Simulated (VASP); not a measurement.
Here is a VASP 6.6.1 calculation.

The input POSCAR:

```
TaN
1.0
    2.9379988584      0.0000000000      0.0000000000
   -1.4689994292      2.5443816477      0.0000000000
    0.0000000000      0.0000000000      2.8830000000
Ta N
1 1
Direct
    0.3333333333      0.6666666667      0.5000000000
    0.0000000000      0.0000000000     -0.0693721818
```

INCAR.step1

```
ALGO = Normal
EDIFF = 1E-4
ENCUT = 520
GGA = PE
ISMEAR = 0
LASPH = T
LCHARG = F
LREAL = F
LWAVE = T
NBANDS = 15
NELM = 80
PREC = Accurate
SIGMA = 0.15
```

Contents of INCAR.step2:

```
ALGO = Normal
EDIFF = 1E-6
ENCUT = 520
ISIF = 2
ISMEAR = 0
ISTART = 1
LASPH = T
LCHARG = F
LMIXTAU = T
LREAL = F
LWAVE = F
METAGGA = R2SCAN
NBANDS = 15
NELM = 80
PREC = Accurate
SIGMA = 0.15
```

Contents of KPOINTS:

```
k-points
0
Gamma
  18 18 16
```

Potentials or basis: VASP PAW PBE potentials, release 64 (Ta_pv, N).

Command:

```sh
$ cat potpaw_PBE.64/Ta_pv/POTCAR potpaw_PBE.64/N/POTCAR > POTCAR
$ cp INCAR.step1 INCAR
$ mpirun -np 1 vasp_std > vasp.out
$ cp INCAR.step2 INCAR
$ mpirun -np 1 vasp_std > vasp.out
```

Question: Estimate the band gap on the k mesh.

Answer: Zero (bands 8 and 9 overlap by 0.46 eV).

Question: Estimate the largest force.

Answer: 3.137 eV/Å.

Question: Estimate the pressure.

Answer: 10.0 GPa.

Forces in eV/Å, atoms in the order of the input:
```
Ta   0.000  0.000 -3.137
N    0.000  0.000  3.137
```

Caveat: the cell differs from its parent crystal (atom 2 (N) moved by (+0.000, -0.200) A along y and z); the cell stands under pressure; the PAW data sets were made with another functional, which shifts forces and pressure a little; spin-orbit coupling is left out, which moves the levels of the heavy elements.

The r2SCAN single point behind this (2 atoms in its input) took 10 min (wall time) on one MPI rank of Intel Xeon 8259CL. The host was shared with other jobs, which can slow a run.
